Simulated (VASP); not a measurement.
## ZrSiO3: single point with r2SCAN

Crystal: ZrSiO3.

```xyz
5
Lattice="3.8043 0.0000 0.0000 0.0000 3.8043 0.0000 0.0000 0.0000 3.8043" Properties=species:S:1:pos:R:3 pbc="T T T"
Zr    0.0000    0.0000    0.0000
Si    1.9022    1.9022    1.9022
O     1.9022    0.0000    0.0000
O     0.0000    1.9022    0.0000
O     0.0000    0.0000    1.9022
```

| Quantity | Value |
| --- | --- |
| Program | VASP 6.6.1 |
| Task | single point |
| Functional | r2SCAN |
| Potentials or basis | VASP PAW PBE potentials, release 64 (Zr_sv, Si, O) |
| Cutoff | 660 eV |
| k mesh | 5 × 5 × 5 |
| Occupations | fermi-dirac, width 0.1 eV |
| Spin | no spin polarisation |
| Dipole correction | no |
| Further INCAR settings | ALGO = Normal; EDIFF = 1e-06; NBANDS = 25 |

```
Pressure               : 62.2 GPa
Band gap on the k mesh : 2.39 eV (least direct gap 2.43 eV)
```

Levels at points of the mesh, in eV from the valence-band top:
```
           k point  band 15  band 16  band 17  band 18  band 19  band 20
(0.00, 0.00, 0.00)     0.00     0.00     0.00     4.66     4.66     4.66
```

Run time: 63 s on 1 thread of Intel Xeon 8481C (shared host), peak memory 0.19 GiB.

Caveat: the cell stands under pressure; the PAW data sets were made with another functional, which shifts forces and pressure a little; an odd mesh through Γ misses points on the zone boundary, where band edges can lie.
